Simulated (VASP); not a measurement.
Runs of VASP 6.6.1 on Mo2Pt. The structure is that of space group P6/mmm (No. 191), or close to it. The cells are those of the table. 

```csv
task,cell,k mesh,cutoff (eV),gap on the mesh (eV),pressure (GPa),relaxed volume (Å³/atom)
single point,"a = 4.504, b = 4.504, c = 2.689 Å, angles 90.0, 90.0, 120.0°, 3 atoms",6 × 6 × 6,520,none,0.3,-
single point,"a = 4.345, b = 4.345, c = 2.762 Å, angles 90.0, 90.0, 120.0°, 3 atoms",6 × 6 × 6,520,none,(a),-
relaxation of cell and atoms,"relaxed from a = 4.345, b = 4.345, c = 2.762 Å, angles 90.0, 90.0, 120.0°, 3 atoms",6 × 6 × 6,600,none,0.0,15.76
relaxation of cell and atoms,"relaxed from a = 4.504, b = 4.504, c = 2.689 Å, angles 90.0, 90.0, 120.0°, 3 atoms",12 × 12 × 18,600,none,0.0,15.76
single point,"a = 4.488, b = 4.488, c = 2.710 Å, angles 90.0, 90.0, 120.0°, 3 atoms",12 × 12 × 18,520,none,0.2,-
```

Alike in all rows: level PBE; potentials or basis VASP PAW PBE potentials, release 64 (Mo_sv, Pt); no spin polarisation; smearing gaussian 0.1 eV.

Q: Fill in the values left out.

A: (a) 14.1.

Caveats: some runs use coarse meshes; spin-orbit coupling is left out, which moves the levels of the heavy elements.

A k mesh can miss the band edges, and the runs leave out spin-orbit coupling on Mo, Pt.

A gap of «none» marks levels without a gap at the run's occupations.

Wall-clock times with 3 atoms in the input: PBE single point (3 runs), 11 to 93 s each; PBE cell relaxation (2 runs), 1.8 to 5.7 min each. They ran on one MPI rank of Intel Xeon 6975P-C (Granite Rapids). Launch command: `mpirun -np 1 vasp_std > vasp.out`. This isn't a like-for-like benchmark. The hosts were shared with other jobs.
